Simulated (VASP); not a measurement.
# Be2ZnTe2Se (Cmmm) in VASP: relaxation of cell and atoms with PBE

Aim: the relaxation of cell and atoms of Be2ZnTe2Se with PBE.

Program: VASP 6.6.1. These are calculated values, not measurements. Logs are shortened: lines on timing, memory, paths and dates and some standing lists are left out, and cuts for length are marked.

### 1 The cell of the first run

The structure is orthorhombic, space group Cmmm (No. 65). The conventional cell has a = 6.072 Å, b = 13.064 Å, c = 3.402 Å, α = 90.00°, β = 90.00°, γ = 90.00°. Within 3.2 Å of Be (site symmetry m2m) lie 2 Se at 2.32 Å and 4 Te at 2.84 Å and 1 Be at 3.14 Å. Zn (site symmetry mmm) has 2 Zn at 3.40 Å and 4 Be at 3.42 Å and 4 Se at 3.48 Å and 8 Te at 3.98 Å within 4.5 Å. Te (site symmetry 2/m) has 4 Be at 2.84 Å and 4 Te at 3.04 to 3.40 Å and 2 Se at 3.60 Å within 3.7 Å. Se (site symmetry mmm) has 4 Be at 2.32 Å within 3.1 Å.

The cell was generated, and may not be a known phase.

### 2 Relaxation of cell and atoms, PBE

INCAR

```
PREC = Accurate
ENCUT = 600
EDIFF = 1E-6
ISMEAR = 0
SIGMA = 0.1
LREAL = F
LASPH = T
NELM = 60
ALGO = Normal
ISIF = 3
LWAVE = F
LCHARG = F
GGA = PE
IBRION = 2
NSW = 100
EDIFFG = -0.01
```

KPOINTS

```
regular mesh
0
Gamma
  8 8 12
```

POSCAR

```
Be2ZnTe2Se
1.0
    3.0362495055     -6.5320741833      0.0000000000
    3.0362495055      6.5320741833      0.0000000000
    0.0000000000      0.0000000000      3.4024741972
Be Zn Te Se
2 1 2 1
Direct
    0.6202178865      0.3797821135      0.0000000000
    0.3797821135      0.6202178865      0.0000000000
    0.0000000000      0.0000000000      0.0000000000
    0.5000000000      0.0000000000      0.5000000000
    0.0000000000      0.5000000000      0.5000000000
    0.5000000000      0.5000000000      0.5000000000
```

Potentials or basis: VASP PAW PBE potentials, release 64 (Be, Zn, Te, Se).

Launch:

```sh
$ cat potpaw_PBE.64/Be/POTCAR potpaw_PBE.64/Zn/POTCAR potpaw_PBE.64/Te/POTCAR potpaw_PBE.64/Se/POTCAR > POTCAR
$ mpirun -np 1 vasp_std > vasp.out
```

OUTCAR:

```text
PREC = Accurate
   ENCUT = 600
   EDIFF = 1E-6
   ISMEAR = 0
   LREAL = F
   LASPH = T
   NELM = 60
   ISIF = 3
   GGA = PE
   IBRION = 2
   NSW = 100
   EDIFFG = -0.01

 ion  position               nearest neighbor table
   1  0.620  0.380  0.000-   6 2.32   6 2.32   4 2.84   4 2.84   5 2.84   5 2.84
   2  0.380  0.620  0.000-   6 2.32   6 2.32   4 2.84   4 2.84   5 2.84   5 2.84
   3  0.000  0.000  0.000-
   4  0.500  0.000  0.500-   1 2.84   2 2.84   1 2.84   2 2.84   5 3.04   5 3.04
   5  0.000  0.500  0.500-   1 2.84   2 2.84   1 2.84   2 2.84   4 3.04   4 3.04
   6  0.500  0.500  0.500-   1 2.32   2 2.32   1 2.32   2 2.32

  LATTYP: Found a base centered orthorhombic cell.
 ALAT       =     6.0724990110
 B/A-ratio  =     2.1513627821
 C/A-ratio  =     0.5603087281

  Lattice vectors:

 A1 = (   3.0362495055,  -6.5320741833,   0.0000000000)
 A2 = (   3.0362495055,   6.5320741833,   0.0000000000)
 A3 = (   0.0000000000,   0.0000000000,   3.4024741972)

Analysis of symmetry for initial positions (statically):
=====================================================================
 Subroutine PRICEL returns:
 Original cell was already a primitive cell.

 Routine SETGRP: Setting up the symmetry group for a
 base centered orthorhombic supercell.

 Subroutine GETGRP returns: Found  8 space group operations
 (whereof  8 operations were pure point group operations)
 out of a pool of  8 trial point group operations.

The static configuration has the point symmetry D_2h.

Analysis of symmetry for dynamics (positions and initial velocities):
=====================================================================
 Subroutine PRICEL returns:
 Original cell was already a primitive cell.

 Routine SETGRP: Setting up the symmetry group for a
 base centered orthorhombic supercell.

 Subroutine GETGRP returns: Found  8 space group operations
 (whereof  8 operations were pure point group operations)
 out of a pool of  8 trial point group operations.

The dynamic configuration has the point symmetry D_2h.

 Subroutine INISYM returns: Found  8 space group operations
 (whereof  8 operations are pure point group operations),
 and found     1 'primitive' translations

----------------------------------------------------------------------------------------

                                     Primitive cell

[... 120 lines left out ...]
  Fermi-wavevector in a.u.,A,eV,Ry     =   1.033943  1.953869 14.545152  1.069038
  Thomas-Fermi vector in A             =   2.168214
   LORBIT       =      0    0 simple, 1 ext, 2 COOP (PROOUT), +10 PAW based schemes
   GGA     = PE    functional components
   LHFCALC =     F    Hartree Fock is set to
   AEXX    =    0.0000 exact exchange contribution
   IVDW    =     0    specifies the selected vdW correction
   LEPSILON=     F    determine dielectric tensor
   LRPA    =     F    only Hartree local field effects (RPA)
 conjugate gradient relaxation of ions
 non-spin polarized calculation
 Gauss-broadening in eV      SIGMA  =   0.10
  energy-cutoff  :      600.00
  volume of cell :      134.96
 maximum number of plane-waves:      4538
 NGX is ok and might be reduce to    60

--------------------------------------- Ionic step        1  -------------------------------------------

 number of electron      33.9999993 magnetization

 Free energy of the ion-electron system (eV)
  ---------------------------------------------------
  ext. energy  EPLUGINS =         0.00000000
  ---------------------------------------------------
  free energy    TOTEN  =       -16.56402973 eV

  energy without entropy =      -16.55045078  energy(sigma->0) =      -16.55724026

------------------------ aborting loop because EDIFF is reached ----------------------------------------

  FORCE on cell =-STRESS in cart. coord.  units (eV):
  Direction    XX          YY          ZZ          XY          YZ          ZX
  --------------------------------------------------------------------------------------
  -------------------------------------------------------------------------------------
  Total        0.7969521      0.0116129     -1.0603793     -0.0000000      0.0000000      0.0000000
  in kB        9.4608331      0.1378603    -12.5880486     -0.0000000      0.0000000      0.0000000
  external PRESSURE =      -0.9964518 kB  Pullay stress =       0.0000000 kB
[... 101 lines left out ...]
  FREE ENERGIE OF THE ION-ELECTRON SYSTEM (eV)
  ---------------------------------------------------
  free  energy   TOTEN  =       -16.5803315191 eV

  energy  without entropy=      -16.5663894946  energy(sigma->0) =      -16.57336051

[... ionic steps 4 to 7 ...]

--------------------------------------- Ionic step        8  -------------------------------------------

 number of electron      33.9999999 magnetization

------------------------ aborting loop because EDIFF is reached ----------------------------------------
[... 75 lines left out ...]
--------------------------------------- Ionic step       10  -------------------------------------------

 number of electron      33.9999998 magnetization

 Free energy of the ion-electron system (eV)
  ---------------------------------------------------
  ext. energy  EPLUGINS =         0.00000000
  ---------------------------------------------------
  free energy    TOTEN  =       -16.58304601 eV

  energy without entropy =      -16.56871850  energy(sigma->0) =      -16.57588225

 E-fermi :   4.4794     XC(G=0):  -9.3566

 val. band max:        4.4720752225   @ k =   0.5000   0.3750   0.1667
 cond. band min:       4.4904404214   @ k =   0.3750   0.1250   0.5000
 fundamental gap:      0.0183651989
 Fermi energy:         4.4794161008

 k-point     1 :       0.0000    0.0000    0.0000
  band No.  band energies     occupation
      1      -9.6316      2.00000
      2      -8.3138      2.00000
      3      -6.2947      2.00000
      4      -2.8970      2.00000
      5      -1.3406      2.00000
      6      -1.2442      2.00000
[... 565 lines left out ...]
     20       7.5193      0.00000
     21       8.1024      0.00000

 [... further k-points ...]

------------------------ aborting loop because EDIFF is reached ----------------------------------------

  FORCE on cell =-STRESS in cart. coord.  units (eV):
  Direction    XX          YY          ZZ          XY          YZ          ZX
  --------------------------------------------------------------------------------------
  -------------------------------------------------------------------------------------
  Total       -0.0079483      0.0302299      0.0095839     -0.0000000      0.0000000      0.0000000
  in kB       -0.0939757      0.3574174      0.1133133     -0.0000000      0.0000000      0.0000000
  external PRESSURE =       0.1255850 kB  Pullay stress =       0.0000000 kB
[... 21 lines left out ...]
  FREE ENERGIE OF THE ION-ELECTRON SYSTEM (eV)
  ---------------------------------------------------
  free  energy   TOTEN  =       -16.5830460054 eV

  energy  without entropy=      -16.5687185015  energy(sigma->0) =      -16.57588225

 reached required accuracy - stopping structural energy minimisation
```

OSZICAR:

```text
N       E                     dE             d eps       ncg     rms          rms(c)
DAV:   1     0.200008211266E+03    0.20001E+03   -0.15419E+04  6174   0.167E+03
DAV:   2     0.567633663299E+01   -0.19433E+03   -0.18772E+03  6658   0.310E+02
DAV:   3    -0.160340464049E+02   -0.21710E+02   -0.20930E+02  7958   0.994E+01
DAV:   4    -0.168151038428E+02   -0.78106E+00   -0.77064E+00  7430   0.168E+01
[... 75 lines left out ...]
       N       E                     dE             d eps       ncg     rms          rms(c)
DAV:   1    -0.165830915904E+02   -0.60971E-04   -0.17926E-03  6434   0.285E-01    0.459E-02
DAV:   2    -0.165830611820E+02    0.30408E-04   -0.84645E-05  7552   0.102E-01    0.237E-02
DAV:   3    -0.165830468291E+02    0.14353E-04   -0.17083E-05  7784   0.336E-02    0.821E-03
DAV:   4    -0.165830460054E+02    0.82365E-06   -0.41950E-06  6833   0.159E-02
  10 F= -.16583046E+02 E0= -.16575882E+02  d E =-.155470E-03
```

CONTCAR:

```text
Be2ZnTe2Se
   1.00000000000000
     3.1048716567205559   -6.5329187677330554    0.0000000000000000
     3.1048716567205559    6.5329187677330554    0.0000000000000000
     0.0000000000000000    0.0000000000000000    3.3403389218748183
  Be              Zn              Te              Se
     2     1     2     1
Direct
     0.6204420520085121    0.3795579479914880    0.0000000000000000
     0.3795579479914880    0.6204420520085121    0.0000000000000000
     0.0000000000000000    0.0000000000000000    0.0000000000000000
     0.5000000000000000    0.0000000000000000    0.5000000000000000
     0.0000000000000000    0.5000000000000000    0.5000000000000000
     0.5000000000000000    0.5000000000000000    0.5000000000000000

  0.00000000E+00  0.00000000E+00  0.00000000E+00
  0.00000000E+00  0.00000000E+00  0.00000000E+00
  0.00000000E+00  0.00000000E+00  0.00000000E+00
  0.00000000E+00  0.00000000E+00  0.00000000E+00
  0.00000000E+00  0.00000000E+00  0.00000000E+00
  0.00000000E+00  0.00000000E+00  0.00000000E+00
```

Wall time 18 min (1 thread of Intel Xeon 6975P-C (Granite Rapids), shared host); peak memory 0.8 GiB.

Results:

| Quantity | Value |
| --- | --- |
| Free energy | -16.5830 eV |
| Relaxed volume | 22.59 Å³/atom |
| Relaxed cell | a = 7.233 Å, b = 7.233 Å, c = 3.340 Å, α = 90.00°, β = 90.00°, γ = 129.16° |
| Space group after relaxing (to 0.1 Å) | Cmmm (No. 65) |
| Energy gained by relaxing | 3.2 meV/atom |
| Ionic steps | 10 |
| Pressure after relaxing | 0.0 GPa |
| Largest force after relaxing | 0.007 eV/Å |
| Band gap on the k mesh | zero (bands 17 and 18 overlap by 2.42 eV) |

Forces in eV/Å, atoms in the order of the input:
```
Be   0.000  0.007  0.000
Be   0.000 -0.007  0.000
Zn   0.000  0.000  0.000
Te   0.000  0.000  0.000
Te   0.000  0.000  0.000
Se   0.000  0.000  0.000
```

Step by step:
| step | energy change (eV) | largest force (eV/Å) | pressure (GPa) | volume (Å³) |
| --- | --- | --- | --- | --- |
| 1 | 0.0000 | 0.0499 | -0.10 | 134.96 |
| 2 | -0.0111 | 0.0240 | 0.12 | 134.68 |
| 3 | -0.0163 | 0.0243 | 0.49 | 134.17 |
| 4 | -0.0168 | 0.0140 | 0.40 | 134.30 |
| 5 | -0.0168 | 0.0164 | 0.41 | 134.27 |
| 6 | -0.0189 | 0.0281 | -0.04 | 135.62 |
| 7 | -0.0189 | 0.0274 | 0.00 | 135.54 |
| 8 | -0.0189 | 0.0276 | -0.03 | 135.56 |
| 9 | -0.0190 | 0.0140 | -0.01 | 135.53 |
| 10 | -0.0190 | 0.0074 | 0.01 | 135.51 |

Final structure:
```yaml
crystal:
  lattice:
    - [3.10487, -6.53292, 0.00000]
    - [3.10487, 6.53292, 0.00000]
    - [0.00000, 0.00000, 3.34034]
  atoms:
    - { symbol: Be, position: [0.62044, 0.37956, 0.00000] }
    - { symbol: Be, position: [0.37956, 0.62044, 0.00000] }
    - { symbol: Zn, position: [0.00000, 0.00000, 0.00000] }
    - { symbol: Te, position: [0.50000, 0.00000, 0.50000] }
    - { symbol: Te, position: [0.00000, 0.50000, 0.50000] }
    - { symbol: Se, position: [0.50000, 0.50000, 0.50000] }
```

Caveat: spin-orbit coupling is left out, which moves the levels of the heavy elements.
